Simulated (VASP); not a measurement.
A run of VASP 6.6.1:

The input INCAR:

```
PREC     = Accurate       # precision mode
ENCUT    = 520            # plane-wave cutoff, eV
EDIFF    = 1E-6           # SCF threshold, eV
ISMEAR   = 0              # smearing method
SIGMA    = 0.01           # smearing width, eV
LREAL    = F              # projectors in reciprocal space
LASPH    = T              # aspherical terms in the spheres
NELM     = 80             # most SCF steps
ALGO     = Normal         # electronic algorithm
ISIF     = 2              # what is computed and relaxed
LWAVE    = F              # write WAVECAR
LCHARG   = T              # write CHGCAR
GGA      = PE             # functional
LELF     = T              # ELF
LVHAR    = T            
NBANDS   = 30             # bands
```

KPOINTS

```
Automatic mesh
0
Gamma
  4 4 4
```

Contents of POSCAR:

```
CsPbCl3
1.0
    5.7899409211      0.0000000000      0.0000000000
    0.0000000000      5.7899409211      0.0000000000
    0.0000000000      0.0000000000      5.7899409211
Cs Pb Cl
1 1 3
Direct
    0.0000000000      0.0000000000      0.0000000000
    0.5000000000      0.5000000000      0.5000000000
    0.5000000000      0.5000000000      0.0000000000
    0.5000000000      0.0000000000      0.5000000000
    0.0000000000      0.5000000000      0.5000000000
```

Potentials or basis: VASP PAW PBE potentials, release 64 (Cs_sv, Pb_d, Cl).

Command:

```bash
$ cat potpaw_PBE.64/Cs_sv/POTCAR potpaw_PBE.64/Pb_d/POTCAR potpaw_PBE.64/Cl/POTCAR > POTCAR
$ mpirun -np 1 vasp_std > vasp.out
```

Hardware: 1 thread of Intel Xeon 8481C, on a shared host.

How long does it take, and how much memory?

Run time: 37 s on 1 thread of Intel Xeon 8481C, on a shared host, peak memory 0.34 GiB. Counts: scf iterations 13, k points 10.
